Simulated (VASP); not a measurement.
# TiC (I4/mmm) in VASP: notebook

Runs on TiC. Level: LDA. Tasks: single point.

All numbers are computed with VASP 6.6.1; they aren't measurements. Logs are shortened: lines on timing, memory, paths and dates and some standing lists are left out, and cuts for length are marked.

### 1 The cell of the first run

Symmetry: I4/mmm, No. 139, tetragonal system. The conventional cell has a = 3.054 Å, b = 3.054 Å, c = 4.275 Å, α = 90.00°, β = 90.00°, γ = 90.00°. Ti (site symmetry 4/mmm) has 6 C at 2.14 to 2.16 Å within 2.8 Å. C (site symmetry 4/mmm) has 6 Ti at 2.14 to 2.16 Å within 2.8 Å.

### 2 Single point, LDA

INCAR

```
SYSTEM = TiC
PREC     = Accurate       ! precision mode
ENCUT    = 600            ! plane-wave cutoff, eV
EDIFF    = 1E-6           ! SCF threshold, eV
ISMEAR   = -1             ! smearing method
SIGMA    = 0.05           ! smearing width, eV
LREAL    = .False.        ! projectors in reciprocal space
LASPH    = .True.         ! aspherical terms in the spheres
NELM     = 120            ! most SCF steps
ALGO     = Normal         ! electronic algorithm
ISIF     = 2              ! what is computed and relaxed
LWAVE    = .False.        ! write WAVECAR
LCHARG   = .True.         ! write CHGCAR
GGA      = CA             ! functional
LELF     = .True.         ! ELF
LVHAR    = .True.       
NBANDS   = 15             ! bands
GGA_COMPAT= .False.
```

KPOINTS

```
regular mesh
0
Gamma
  14 14 14
  0 0 0
```

POSCAR

```
TiC
1.0
    0.0000000000      2.1593000000      2.1377070000
    2.1593000000      0.0000000000      2.1377070000
    2.1593000000      2.1593000000      0.0000000000
Ti C
1 1
Direct
    0.0000000000      0.0000000000      0.0000000000
    0.5000000000      0.5000000000      0.5000000000
```

Potentials or basis: VASP PAW LDA potentials, release 64 (Ti_sv, C).

Started as:

```sh
$ cat potpaw_LDA.64/Ti_sv/POTCAR potpaw_LDA.64/C/POTCAR > POTCAR
$ mpirun -np 1 vasp_std > vasp.out
```

OUTCAR:

```text
SYSTEM = TiC
   PREC = Accurate
   ENCUT = 600
   EDIFF = 1E-6
   ISMEAR = -1
   LREAL = .False.
   LASPH = .True.
   NELM = 120
   ISIF = 2
   GGA = CA

 ion  position               nearest neighbor table
   1  0.000  0.000  0.000-   2 2.14   2 2.14   2 2.16   2 2.16   2 2.16   2 2.16
   2  0.500  0.500  0.500-   1 2.14   1 2.14   1 2.16   1 2.16   1 2.16   1 2.16

  LATTYP: Found a body centered tetragonal cell.
 ALAT       =     3.0537113452
 C/A-ratio  =     1.4000714267

  Lattice vectors:

 A1 = (   0.0000000000,  -2.1593000000,  -2.1377070000)
 A2 = (   0.0000000000,   2.1593000000,  -2.1377070000)
 A3 = (   2.1593000000,   0.0000000000,   2.1377070000)

Analysis of symmetry for initial positions (statically):
=====================================================================
 Subroutine PRICEL returns:
 Original cell was already a primitive cell.

 Routine SETGRP: Setting up the symmetry group for a
 body centered tetragonal supercell.

 Subroutine GETGRP returns: Found 16 space group operations
 (whereof 16 operations were pure point group operations)
 out of a pool of 16 trial point group operations.

The static configuration has the point symmetry D_4h.

Analysis of symmetry for dynamics (positions and initial velocities):
=====================================================================
 Subroutine PRICEL returns:
 Original cell was already a primitive cell.

 Routine SETGRP: Setting up the symmetry group for a
 body centered tetragonal supercell.

 Subroutine GETGRP returns: Found 16 space group operations
 (whereof 16 operations were pure point group operations)
 out of a pool of 16 trial point group operations.

The dynamic configuration has the point symmetry D_4h.

 Subroutine INISYM returns: Found 16 space group operations
 (whereof 16 operations are pure point group operations),
 and found     1 'primitive' translations

----------------------------------------------------------------------------------------

                                     Primitive cell

  volume of cell :      19.9344

  direct lattice vectors                    reciprocal lattice vectors
     0.000000000  2.159300000  2.137707000    -0.231556523  0.231556523  0.233895478
     2.159300000  0.000000000  2.137707000     0.231556523 -0.231556523  0.233895478
     2.159300000  2.159300000  0.000000000     0.231556523  0.231556523 -0.233895478

  length of vectors
     3.038481151  3.038481151  3.053711345     0.402422590  0.402422590  0.402422590

  position of ions in fractional coordinates (direct lattice)
     0.000000000  0.000000000  0.000000000
     0.500000000  0.500000000  0.500000000

  ion indices of the primitive-cell ions
   primitive index   ion index
                 1           1
                 2           2

----------------------------------------------------------------------------------------

 KPOINTS: regular mesh

Automatic generation of k-mesh.
 Grid dimensions read from file:
 generate k-points for:   14   14   14

 Generating k-lattice:

  Cartesian coordinates                     Fractional coordinates (reciprocal lattice)
    -0.016539752  0.016539752  0.016706820     0.071428571  0.000000000  0.000000000
     0.016539752 -0.016539752  0.016706820     0.000000000  0.071428571  0.000000000
     0.016539752  0.016539752 -0.016706820    -0.000000000 -0.000000000  0.071428571

  Length of vectors
     0.028744471  0.028744471  0.028744471

  Shift w.r.t. Gamma in fractional coordinates (k-lattice)
     0.000000000  0.000000000  0.000000000

 Subroutine IBZKPT returns following result:
 ===========================================

 Found    244 irreducible k-points:

 Following reciprocal coordinates:
            Coordinates               Weight
  0.000000  0.000000  0.000000      1.000000
  0.071429  0.000000  0.000000      8.000000
  0.142857  0.000000  0.000000      8.000000
  0.214286  0.000000  0.000000      8.000000
  0.285714 -0.000000  0.000000      8.000000
  0.357143 -0.000000  0.000000      8.000000
[... 16 lines left out ...]
  0.214286  0.142857  0.000000      8.000000
  0.285714  0.142857  0.000000      8.000000
 [... further k-points ...]
   k-points           NKPTS =    244   k-points in BZ     NKDIM =    244   number of bands    NBANDS=     15
   number of dos      NEDOS =    301   number of ions     NIONS =      2
   total plane-waves  NPLWV =  13824
   dimension x,y,z NGX =    24 NGY =   24 NGZ =   24
   dimension x,y,z NGXF=    48 NGYF=   48 NGZF=   48
   ions per type =               1   1
   NGX,Y,Z   is equivalent  to a cutoff of  13.13, 13.13, 13.07 a.u.
   NGXF,Y,Z  is equivalent  to a cutoff of  26.26, 26.26, 26.13 a.u.
 SYSTEM =  TiC
   PREC   = accura    normal or accurate (medium, high low for compatibility)
   ISTART =      0    job   : 0-new  1-cont  2-samecut
   ICHARG =      2    charge: 1-file 2-atom 10-const
   ISPIN  =      1    spin polarized calculation?
   LNONCOLLINEAR =      F non collinear calculations
   LSORBIT =      F    spin-orbit coupling
   LASPH  =      T    aspherical Exc in radial PAW
   ENCUT  =  600.0 eV  44.10 Ry    6.64 a.u.   6.07  6.07  6.10*2*pi/ulx,y,z
   NELM   =    120;   NELMIN=  2; NELMDL= -5     # of ELM steps
   EDIFF  = 0.1E-05   stopping-criterion for ELM
   LREAL  =      F    real-space projection
   EDIFFG = 0.1E-04   stopping-criterion for IOM
   NSW    =      0    number of steps for IOM
   IBRION =     -1    ionic relax: 0-MD 1-quasi-New 2-CG
   NFREE  =      0    steps in history (QN), initial steepest desc. (CG)
   ISIF   =      2    stress and relaxation
   ISYM   =      2    0-nonsym 1-usesym 2-fastsym
   POTIM  = 0.5000    time-step for ionic-motion
   TEBEG  =    0.0;   TEEND  =   0.0 temperature during run
   PSTRESS=    0.0 pullay stress
   NELECT =      16.0000    total number of electrons
   NUPDOWN=      -1.0000    fix difference up-down
   EMIN   =  10.00;   EMAX   =-10.00  energy-range for DOS
   EFERMI =   0.00;   METHOD = LEGACY
   ISMEAR =    -1;   SIGMA  =   0.05  broadening in eV -4-tet -1-fermi 0-gaus
   EFERMI_NEDOS =   21; number of points for ismear=-14 and -15
   IALGO  =     38    algorithm
   IMIX   =      4    mixing-type and parameters
     AMIX     =   0.40;   BMIX     =  1.00
     AMIX_MAG =   1.60;   BMIX_MAG =  1.00
  volume/ion in A,a.u.               =       9.97        67.26
  Fermi-wavevector in a.u.,A,eV,Ry     =   1.521412  2.875051 31.493321  2.314694
  Thomas-Fermi vector in A             =   2.630130
   LORBIT       =      0    0 simple, 1 ext, 2 COOP (PROOUT), +10 PAW based schemes
   GGA     = CA    functional components
   LHFCALC =     F    Hartree Fock is set to
   AEXX    =    0.0000 exact exchange contribution
   IVDW    =     0    specifies the selected vdW correction
   LEPSILON=     F    determine dielectric tensor
   LRPA    =     F    only Hartree local field effects (RPA)
 non-spin polarized calculation
  energy-cutoff  :      600.00
  volume of cell :       19.93
 maximum number of plane-waves:       678
   NGX = 13   NGY = 13   NGZ = 13

 number of electron      16.0000002 magnetization

 Free energy of the ion-electron system (eV)
  ---------------------------------------------------
  ext. energy  EPLUGINS =         0.00000000
  ---------------------------------------------------
  free energy    TOTEN  =       -20.52652890 eV

  energy without entropy =      -20.52397102  energy(sigma->0) =      -20.52524996

 E-fermi :   9.4452     XC(G=0): -13.0739

 val. band max:        9.4209187978   @ k =   0.0714   0.0714   0.0000
 cond. band min:       9.4637404456   @ k =   0.4286   0.3571   0.0000
 fundamental gap:      0.0428216478
 Fermi energy:         9.4451859339

 k-point     1 :       0.0000    0.0000    0.0000
  band No.  band energies     occupation
      1     -46.3652      2.00000
      2     -22.7653      2.00000
      3     -22.7653      2.00000
      4     -22.7533      2.00000
      5      -2.8378      2.00000
      6      10.0705      0.00001
      7      10.0705      0.00001
      8      10.1456      0.00000
      9      11.1575      0.00000
     10      11.1575      0.00000
     11      11.1723      0.00000
     12      11.1980      0.00000
     13      11.2473      0.00000
     14      20.3468      0.00000
     15      23.5840      0.00000

 k-point     2 :       0.0714    0.0000    0.0000
  band No.  band energies     occupation
      1     -46.3610      2.00000
      2     -22.7907      2.00000
      3     -22.7682      2.00000
      4     -22.7588      2.00000
      5      -2.7189      2.00000
      6       9.5540      0.20369
      7       9.7973      0.00175
      8       9.8544      0.00056
      9      10.4404      0.00000
     10      10.4683      0.00000
     11      11.4541      0.00000
     12      12.3366      0.00000
     13      12.4036      0.00000
     14      20.5404      0.00000
     15      23.6449      0.00000

 k-point     3 :       0.1429    0.0000    0.0000
  band No.  band energies     occupation
      1     -46.3493      2.00000
      2     -22.8691      2.00000
      3     -22.7762      2.00000
      4     -22.7664      2.00000
      5      -2.3715      2.00000
      6       8.5132      2.00000
      7       8.9054      1.99996
      8       8.9493      1.99990
      9      10.5961      0.00000
     10      10.6186      0.00000
     11      11.8267      0.00000
     12      13.5738      0.00000
     13      13.6548      0.00000
     14      20.9653      0.00000
     15      23.6901      0.00000
[... 343 lines left out ...]
 k-point    23 :       0.2143    0.1429    0.0000
  band No.  band energies     occupation
      1     -46.3308      2.00000
      2     -22.9290      2.00000
      3     -22.8190      2.00000
      4     -22.8093      2.00000
      5      -1.8542      2.00000
      6       7.0068      2.00000
      7       8.5847      2.00000
      8       8.8900      1.99997
      9       9.8100      0.00136
     10      11.4620      0.00000
     11      12.7547      0.00000
     12      13.1602      0.00000
     13      15.1470      0.00000
     14      21.8839      0.00000
     15      23.8773      0.00000

 k-point    24 :       0.2857    0.1429    0.0000
  band No.  band energies     occupation
      1     -46.3142      2.00000
      2     -23.0326      2.00000
      3     -22.8350      2.00000
      4     -22.8182      2.00000
      5      -1.3211      2.00000
      6       6.2599      2.00000
      7       7.7504      2.00000
      8       8.2801      2.00000
      9      10.2280      0.00000
     10      11.7797      0.00000
     11      12.9606      0.00000
     12      14.0703      0.00000
     13      16.0305      0.00000
     14      21.8538      0.00000
     15      23.9237      0.00000

 [... further k-points ...]

------------------------ aborting loop because EDIFF is reached ----------------------------------------

  FORCE on cell =-STRESS in cart. coord.  units (eV):
  Direction    XX          YY          ZZ          XY          YZ          ZX
  --------------------------------------------------------------------------------------
  -------------------------------------------------------------------------------------
  Total       -1.0995233     -1.0995233     -0.5915402      0.0000000      0.0000000     -0.0000000
  in kB      -88.3712221    -88.3712221    -47.5434505      0.0000000      0.0000000     -0.0000000
  external PRESSURE =     -74.7619649 kB  Pullay stress =       0.0000000 kB

 VOLUME and BASIS-vectors are now :
 -----------------------------------------------------------------------------
  energy-cutoff  :      600.00
  volume of cell :       19.93
      direct lattice vectors                 reciprocal lattice vectors
     0.000000000  2.159300000  2.137707000    -0.231556523  0.231556523  0.233895478
     2.159300000  0.000000000  2.137707000     0.231556523 -0.231556523  0.233895478
     2.159300000  2.159300000  0.000000000     0.231556523  0.231556523 -0.233895478

 POSITION                                       TOTAL-FORCE (eV/Angst)
 -----------------------------------------------------------------------------------
      0.00000      0.00000      0.00000         0.000000     -0.000000     -0.000000
      2.15930      2.15930      2.13771        -0.000000      0.000000      0.000000
 -----------------------------------------------------------------------------------
    total drift:                                0.000000     -0.000000     -0.000000

  FREE ENERGIE OF THE ION-ELECTRON SYSTEM (eV)
  ---------------------------------------------------
  free  energy   TOTEN  =       -20.5265288992 eV

  energy  without entropy=      -20.5239710248  energy(sigma->0) =      -20.52524996
```

Wall time 80 s (1 thread of Intel Xeon 8481C, shared host); peak memory 0.2 GiB.

What came out:

| Property | Result |
| --- | --- |
| Free energy | -20.5265 eV |
| Pressure | -7.5 GPa |
| Band gap on the k mesh | zero (bands 8 and 9 overlap by 1.16 eV) |

Caveat: the cell stands under tension.

### 3 Single point, LDA

This run uses another cell than the first one, of 10.17 Å³/atom.

INCAR

```
ALGO = Normal
EDIFF = 1E-6
ENCUT = 600
GGA_COMPAT = F
ISIF = 2
ISMEAR = -1
LASPH = T
LCHARG = T
LELF = T
LREAL = F
LVHAR = T
LWAVE = F
NBANDS = 15
NELM = 120
PREC = Accurate
SIGMA = 0.05
```

KPOINTS

```
k-points
0
Gamma
  14 14 14
```

POSCAR

```
TiC
1.0
    0.0000000000      2.1593000000      2.1808930000
    2.1593000000      0.0000000000      2.1808930000
    2.1593000000      2.1593000000      0.0000000000
Ti C
1 1
Direct
    0.0000000000      0.0000000000      0.0000000000
    0.5000000000      0.5000000000      0.5000000000
```

Potentials or basis: VASP PAW LDA potentials, release 64 (Ti_sv, C).

Started as:

```sh
$ cat potpaw_LDA.64/Ti_sv/POTCAR potpaw_LDA.64/C/POTCAR > POTCAR
$ mpirun -np 1 vasp_std > vasp.out
```

Wall time 91 s (1 thread of Intel Xeon 8481C, shared host); peak memory 0.21 GiB.

The run converged. Its results:

* Free energy: -20.5023 eV
* Pressure: -12.3 GPa
* Band gap on the k mesh: zero (bands 8 and 9 overlap by 1.09 eV)

Stress tensor (GPa, compression positive):
```
-11.14   0.00   0.00
  0.00 -11.14   0.00
  0.00   0.00 -14.70
```

Levels at points of the mesh, in eV from the Fermi level:
| k point | band 4 | band 5 | band 6 | band 7 | band 8 | band 9 | band 10 | band 11 | band 12 | band 13 |
| --- | --- | --- | --- | --- | --- | --- | --- | --- | --- | --- |
| (0.00, 0.00, 0.00) | -32.27 | -12.19 | 0.60 | 0.67 | 0.67 | 1.68 | 1.69 | 1.71 | 1.71 | 1.76 |
| (0.50, 0.00, 0.00) | -32.31 | -8.66 | -5.80 | -2.89 | -2.87 | 2.86 | 2.90 | 4.07 | 8.09 | 8.24 |
| (0.50, 0.50, 0.00) | -32.44 | -9.92 | -3.42 | -1.64 | 0.06 | 0.06 | 2.73 | 3.47 | 3.47 | 5.81 |
| (0.50, 0.00, 0.50) | -32.45 | -9.90 | -3.32 | -1.66 | -0.02 | -0.01 | 2.73 | 3.45 | 3.51 | 5.91 |

Caveat: the cell stands under tension.

[end of part 1 of 2]

The gap in the log of VASP goes by the Fermi energy; the results here count the filled bands.